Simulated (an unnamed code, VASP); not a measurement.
# Ta2SeO: VASP beside the unnamed code

```
Ta Se O
1.0
     3.52268    0.00000    0.00000
     0.00000    3.52268    0.00000
     0.00000    0.00000    4.81789
Ta Se O
2 1 1
Direct
  0.00000 0.00000 0.00000
  0.50000 0.50000 0.50000
  0.00000 0.00000 0.50000
  0.50000 0.50000 0.00000
```

Alike in both runs: task relaxation of cell and atoms; functional PBEsol; k mesh 12 × 12 × 10; occupations gaussian, width 0.1 eV; no spin polarisation.

|  | VASP | unnamed code |
| --- | --- | --- |
| version | VASP 6.6.1 | unnamed code |
| potentials or method | VASP PAW PBE potentials, release 64 (Ta_pv, Se, O) | scalar-relativistic, plane waves, PAW |
| plane-wave cutoff (eV) | 600 | 420 |
| valence electrons in the cell | 34 | 48 |

VASP gave:

```
gap on the k mesh at the Fermi level, each at its own relaxed structure (eV)  : none
relaxed volume (Å³/atom)                                                      : 15.02
relaxed length of the cell vector where the two differ most in proportion (Å) : 4.852
```

Q: Which values does the unnamed code return?

A: gap on the k mesh at the Fermi level, each at its own relaxed structure (eV): none; relaxed volume (Å³/atom): 14.97; relaxed length of the cell vector where the two differ most in proportion (Å): 4.846.

VASP's potentials were made for PBE, not for PBEsol. A gap of «none» marks a metal or a gap that the smearing closes. VASP's potentials hold 34 valence electrons a cell and the unnamed code's 48, so a difference there can come from the potentials and not from the codes.

Spin-orbit coupling is off throughout. Noted on VASP's run: too few bands were computed for a metal, which touches its energy and stress.
